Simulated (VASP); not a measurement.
# Ba in VASP: single point with PBE

Aim: the single point of Ba with PBE.

Everything below comes from runs of VASP 6.6.1. Logs are shortened: lines on timing, memory, paths and dates and some standing lists are left out, and cuts for length are marked.

## Step 1: The cell of the first run

The cell holds a sublattice, 2 atoms: a = 4.162 Å, b = 4.162 Å, c = 7.415 Å, α = 106.30°, β = 106.30°, γ = 90.00°.

## Step 2: Single point, PBE

File INCAR:

```
PREC = Accurate
ENCUT = 400
EDIFF = 1E-6
ISMEAR = 0
SIGMA = 0.1
LREAL = False
LASPH = True
NELM = 120
ALGO = Normal
ISIF = 2
LWAVE = False
LCHARG = False
GGA = PE
NBANDS = 17
GGA_COMPAT = False
```

File KPOINTS:

```
Automatic mesh
0
Gamma
  6 6 6
```

File POSCAR:

```
Ba
1.0
    0.0000000000     -4.1620137600      0.0000000000
    4.1620137600      0.0000000000      0.0000000000
   -2.0810068800      2.0810068800      6.8057377500
Ba
2
Direct
    0.6365973600      0.6365973600      0.2731947200
    0.3613455600      0.3613455600      0.7226911200
```

Potentials or basis: VASP PAW PBE potentials, release 64 (Ba_sv).

Launch:

```sh
cat potpaw_PBE.64/Ba_sv/POTCAR > POTCAR
mpirun -np 1 vasp_std > vasp.out
```

OUTCAR:

```text
PREC = Accurate
   ENCUT = 400
   EDIFF = 1E-6
   ISMEAR = 0
   LREAL = False
   LASPH = True
   NELM = 120
   ISIF = 2
   GGA = PE

 ion  position               nearest neighbor table
   1  0.637  0.637  0.273-   2 3.75   2 4.24   2 4.24   2 4.24   2 4.24
   2  0.361  0.361  0.723-   1 3.75   1 4.24   1 4.24   1 4.24   1 4.24

  LATTYP: Found a body centered tetragonal cell.
 ALAT       =     4.1620137600
 C/A-ratio  =     3.2704061747

  Lattice vectors:

 A1 = (  -2.0810068800,  -2.0810068800,  -6.8057377500)
 A2 = (   2.0810068800,   2.0810068800,  -6.8057377500)
 A3 = (   2.0810068800,  -2.0810068800,   6.8057377500)

Analysis of symmetry for initial positions (statically):
=====================================================================
 Subroutine PRICEL returns:
 Original cell was already a primitive cell.

 Routine SETGRP: Setting up the symmetry group for a
 body centered tetragonal supercell.

 Subroutine GETGRP returns: Found 16 space group operations
 (whereof  8 operations were pure point group operations)
 out of a pool of 16 trial point group operations.

The static configuration has the point symmetry C_4v.
 The point group associated with its full space group is D_4h.

Analysis of symmetry for dynamics (positions and initial velocities):
=====================================================================
 Subroutine PRICEL returns:
 Original cell was already a primitive cell.

 Routine SETGRP: Setting up the symmetry group for a
 body centered tetragonal supercell.

 Subroutine GETGRP returns: Found 16 space group operations
 (whereof  8 operations were pure point group operations)
 out of a pool of 16 trial point group operations.

The dynamic configuration has the point symmetry C_4v.
 The point group associated with its full space group is D_4h.

 Subroutine INISYM returns: Found 16 space group operations
 (whereof  8 operations are pure point group operations),
 and found     1 'primitive' translations

----------------------------------------------------------------------------------------

                                     Primitive cell

  volume of cell :     117.8914

  direct lattice vectors                    reciprocal lattice vectors
     0.000000000 -4.162013760  0.000000000     0.000000000 -0.240268307  0.073467421
     4.162013760  0.000000000  0.000000000     0.240268307  0.000000000  0.073467421
    -2.081006880  2.081006880  6.805737750     0.000000000  0.000000000  0.146934842

  length of vectors
     4.162013760  4.162013760  7.414799093     0.251249520  0.251249520  0.146934842

  position of ions in fractional coordinates (direct lattice)
     0.636597360  0.636597360  0.273194720
     0.361345560  0.361345560  0.722691120

  ion indices of the primitive-cell ions
   primitive index   ion index
                 1           1
                 2           2

----------------------------------------------------------------------------------------

 KPOINTS: Automatic mesh

Automatic generation of k-mesh.
 Grid dimensions read from file:
 generate k-points for:    6    6    6

 Generating k-lattice:

  Cartesian coordinates                     Fractional coordinates (reciprocal lattice)
     0.000000000 -0.040044718  0.012244570     0.166666667  0.000000000  0.000000000
     0.040044718  0.000000000  0.012244570     0.000000000  0.166666667  0.000000000
     0.000000000  0.000000000  0.024489140     0.000000000  0.000000000  0.166666667

  Length of vectors
     0.041874920  0.041874920  0.024489140

  Shift w.r.t. Gamma in fractional coordinates (k-lattice)
     0.000000000  0.000000000  0.000000000

 Subroutine IBZKPT returns following result:
 ===========================================

 Found     30 irreducible k-points:

 Following reciprocal coordinates:
            Coordinates               Weight
  0.000000  0.000000  0.000000      1.000000
  0.166667  0.000000  0.000000      8.000000
  0.333333  0.000000  0.000000      8.000000
  0.500000  0.000000  0.000000      4.000000
  0.166667  0.166667  0.000000      8.000000
  0.333333  0.166667  0.000000     16.000000
[... 16 lines left out ...]
 -0.333333  0.333333  0.166667      8.000000
  0.500000  0.500000  0.166667      4.000000
 [... further k-points ...]
   k-points           NKPTS =     30   k-points in BZ     NKDIM =     30   number of bands    NBANDS=     17
   number of dos      NEDOS =    301   number of ions     NIONS =      2
   total plane-waves  NPLWV =  37632
   dimension x,y,z NGX =    28 NGY =   28 NGZ =   48
   dimension x,y,z NGXF=    56 NGYF=   56 NGZF=   96
   ions per type =               2
   NGX,Y,Z   is equivalent  to a cutoff of  11.18, 11.18, 10.76 a.u.
   NGXF,Y,Z  is equivalent  to a cutoff of  22.37, 22.37, 21.52 a.u.
 SYSTEM =  unknown system
   PREC   = accura    normal or accurate (medium, high low for compatibility)
   ISTART =      0    job   : 0-new  1-cont  2-samecut
   ICHARG =      2    charge: 1-file 2-atom 10-const
   ISPIN  =      1    spin polarized calculation?
   LNONCOLLINEAR =      F non collinear calculations
   LSORBIT =      F    spin-orbit coupling
   LASPH  =      T    aspherical Exc in radial PAW
   ENCUT  =  400.0 eV  29.40 Ry    5.42 a.u.   6.79  6.79 12.09*2*pi/ulx,y,z
   NELM   =    120;   NELMIN=  2; NELMDL= -5     # of ELM steps
   EDIFF  = 0.1E-05   stopping-criterion for ELM
   LREAL  =      F    real-space projection
   EDIFFG = 0.1E-04   stopping-criterion for IOM
   NSW    =      0    number of steps for IOM
   IBRION =     -1    ionic relax: 0-MD 1-quasi-New 2-CG
   NFREE  =      0    steps in history (QN), initial steepest desc. (CG)
   ISIF   =      2    stress and relaxation
   ISYM   =      2    0-nonsym 1-usesym 2-fastsym
   POTIM  = 0.5000    time-step for ionic-motion
   TEBEG  =    0.0;   TEEND  =   0.0 temperature during run
   PSTRESS=    0.0 pullay stress
   NELECT =      20.0000    total number of electrons
   NUPDOWN=      -1.0000    fix difference up-down
   EMIN   =  10.00;   EMAX   =-10.00  energy-range for DOS
   EFERMI =   0.00;   METHOD = LEGACY
   ISMEAR =     0;   SIGMA  =   0.10  broadening in eV -4-tet -1-fermi 0-gaus
   EFERMI_NEDOS =   21; number of points for ismear=-14 and -15
   IALGO  =     38    algorithm
   IMIX   =      4    mixing-type and parameters
     AMIX     =   0.40;   BMIX     =  1.00
     AMIX_MAG =   1.60;   BMIX_MAG =  1.00
  volume/ion in A,a.u.               =      58.95       397.79
  Fermi-wavevector in a.u.,A,eV,Ry     =   0.906270  1.712601 11.174800  0.821325
  Thomas-Fermi vector in A             =   2.029937
   LORBIT       =      0    0 simple, 1 ext, 2 COOP (PROOUT), +10 PAW based schemes
   GGA     = PE    functional components
   LHFCALC =     F    Hartree Fock is set to
   AEXX    =    0.0000 exact exchange contribution
   IVDW    =     0    specifies the selected vdW correction
   LEPSILON=     F    determine dielectric tensor
   LRPA    =     F    only Hartree local field effects (RPA)
 non-spin polarized calculation
 Gauss-broadening in eV      SIGMA  =   0.10
  energy-cutoff  :      400.00
  volume of cell :      117.89
 maximum number of plane-waves:      2174
   NGX = 13   NGY = 13   NGZ = 25

 number of electron      20.0000001 magnetization

 Free energy of the ion-electron system (eV)
  ---------------------------------------------------
  ext. energy  EPLUGINS =         0.00000000
  ---------------------------------------------------
  free energy    TOTEN  =        -3.31922688 eV

  energy without entropy =       -3.30216005  energy(sigma->0) =       -3.31069346

 E-fermi :   1.7718     XC(G=0):  -7.5913

 val. band max:        1.7350794942   @ k =  -0.3333   0.1667  -0.0000
 cond. band min:       1.7797939390   @ k =  -0.3333   0.0000   0.1667
 fundamental gap:      0.0447144449
 Fermi energy:         1.7717649770

 k-point     1 :       0.0000    0.0000    0.0000
  band No.  band energies     occupation
      1     -27.0402      2.00000
      2     -26.9348      2.00000
      3     -12.6917      2.00000
      4     -11.9909      2.00000
      5     -11.9909      2.00000
      6     -11.9287      2.00000
[... 9 lines left out ...]
     16       4.8095      0.00000
     17       5.0820      0.00000

 k-point     2 :       0.1667    0.0000    0.0000
  band No.  band energies     occupation
      1     -27.0271      2.00000
      2     -26.9319      2.00000
      3     -12.6508      2.00000
      4     -12.1264      2.00000
      5     -12.0437      2.00000
      6     -11.9802      2.00000
[... 9 lines left out ...]
     16       4.5673      0.00000
     17       4.9758      0.00000

 k-point     3 :       0.3333    0.0000    0.0000
  band No.  band energies     occupation
      1     -26.9987      2.00000
      2     -26.9283      2.00000
      3     -12.5814      2.00000
      4     -12.3766      2.00000
      5     -12.2248      2.00000
      6     -11.9576      2.00000
[... 9 lines left out ...]
     16       4.4311      0.00000
     17       4.6454      0.00000

 k-point     4 :       0.5000    0.0000    0.0000
  band No.  band energies     occupation
      1     -26.9824      2.00000
      2     -26.9285      2.00000
      3     -12.5708      2.00000
      4     -12.4999      2.00000
      5     -12.2676      2.00000
      6     -11.9456      2.00000
[... 9 lines left out ...]
     16       4.1418      0.00000
     17       5.1785      0.00000
[... 343 lines left out ...]
      1     -26.9602      2.00000
      2     -26.9195      2.00000
      3     -12.4346      2.00000
      4     -12.3885      2.00000
      5     -12.3281      2.00000
      6     -12.1992      2.00000
[... 9 lines left out ...]
     16       5.3372      0.00000
     17       5.5616      0.00000

 k-point    23 :      -0.3333    0.3333    0.1667
  band No.  band energies     occupation
      1     -26.9702      2.00000
      2     -26.9092      2.00000
      3     -12.5016      2.00000
      4     -12.3426      2.00000
      5     -12.3352      2.00000
      6     -12.1823      2.00000
[... 9 lines left out ...]
     16       5.1235      0.00000
     17       5.2977      0.00000

 k-point    24 :       0.5000    0.5000    0.1667
  band No.  band energies     occupation
      1     -26.9504      2.00000
      2     -26.8973      2.00000
      3     -12.4802      2.00000
      4     -12.4456      2.00000
      5     -12.4027      2.00000
      6     -12.2684      2.00000
[... 9 lines left out ...]
     16       5.8644      0.00000
     17       6.6365      0.00000

 [... further k-points ...]

------------------------ aborting loop because EDIFF is reached ----------------------------------------

  FORCE on cell =-STRESS in cart. coord.  units (eV):
  Direction    XX          YY          ZZ          XY          YZ          ZX
  --------------------------------------------------------------------------------------
  -------------------------------------------------------------------------------------
  Total        0.1915881      0.1915881      2.0772461      0.0000000     -0.0000000      0.0000000
  in kB        2.6037354      2.6037354     28.2303520      0.0000000     -0.0000000      0.0000000
  external PRESSURE =      11.1459410 kB  Pullay stress =       0.0000000 kB

 VOLUME and BASIS-vectors are now :
 -----------------------------------------------------------------------------
  energy-cutoff  :      400.00
  volume of cell :      117.89
      direct lattice vectors                 reciprocal lattice vectors
     0.000000000 -4.162013760  0.000000000     0.000000000 -0.240268307  0.073467421
     4.162013760  0.000000000  0.000000000     0.240268307  0.000000000  0.073467421
    -2.081006880  2.081006880  6.805737750     0.000000000  0.000000000  0.146934842

 POSITION                                       TOTAL-FORCE (eV/Angst)
 -----------------------------------------------------------------------------------
      2.08101     -2.08101      1.85929         0.000000     -0.000000     -0.229851
     -0.00000      0.00000      4.91845        -0.000000      0.000000      0.229851
 -----------------------------------------------------------------------------------
    total drift:                               -0.000001      0.000001     -0.000005

  FREE ENERGIE OF THE ION-ELECTRON SYSTEM (eV)
  ---------------------------------------------------
  free  energy   TOTEN  =        -3.3192268809 eV

  energy  without entropy=       -3.3021600460  energy(sigma->0) =       -3.31069346
```

Run time: 22 s. Hardware: 1 thread of AMD EPYC 7R43 (Zen 3), shared host; peak memory 0.16 GiB.

Results:

```yaml
Free_energy: -3.3192 eV
Pressure: 1.1 GPa
Largest_force: 0.230 eV/Å
Band_gap_on_the_k_mesh: zero (bands 10 and 11 overlap by 0.35 eV)
```

Forces in eV/Å, atoms in the order of the input:
```
Ba   0.000  0.000 -0.230
Ba   0.000  0.000  0.230
```

Caveat: spin-orbit coupling is left out, which moves the levels of the heavy elements.

The gap in the log of VASP goes by the Fermi energy; the results here count the filled bands.